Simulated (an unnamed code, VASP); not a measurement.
## SiW3 in VASP and in the unnamed code

```
CELL_PARAMETERS angstrom
0.00056 -3.11980 -3.13590
-3.12069 0.00087 -3.13629
3.10583 3.10546 -6.25789
ATOMIC_POSITIONS crystal
Si 0.00001 0.99994 0.00003
Si 0.49993 0.50005 0.49998
W 0.87493 0.87500 0.37504
W 0.37504 0.37500 0.87499
W 0.24996 0.24998 0.24999
W 0.75010 0.75003 0.74999
W 0.62496 0.62501 0.12499
W 0.12508 0.12498 0.62500
```

Change from the starting cell: cell x2, atoms moved at random (sigma 0.15 Å) and cell strained at random (1.5 %), then relaxed without symmetry.

Alike in both runs: functional PBE; k mesh 6 × 6 × 6; occupations gaussian, width 0.2 eV; no spin polarisation.

The unnamed code relaxed the structure, and its values are those at the end. VASP's run is a single point on that final structure, the one shown.

```csv
,VASP,unnamed code
version,VASP 6.6.1,unnamed code
potentials or method,"VASP PAW PBE potentials, release 64 (Si, W_sv), cutoff 520 eV","scalar-relativistic, plane waves, PAW"
valence electrons in the cell,92,92
```

|  | VASP | unnamed code | unnamed code less VASP |
| --- | --- | --- | --- |
| gap on the k mesh at the Fermi level (eV) | none | none | - |
| pressure (GPa) | 0.4 | 0.0 | -0.40 |

A gap of «none» marks a metal or a gap that the smearing closes.

Neither program's run includes spin-orbit coupling.

Time and hardware:

|  | VASP | unnamed code |
| --- | --- | --- |
| wall time | not given | 203 s |
| run on | 1 core | 1 thread |
| processor | AMD EPYC 9R45 (Zen 5) | Intel Xeon 6975P-C (Granite Rapids) |
| launch command | `mpirun -np 1 vasp_std > vasp.out` | `dft run input.yaml --threads 1 --pin off --max-ram 2048MiB --backend cpu --events-out ev --progress --plain --runs-dir out` |

Each run was timed once on a host shared with other jobs, which can slow it. The unnamed code's time covers its whole relaxation, of 6 steps. The unnamed code was a development build.
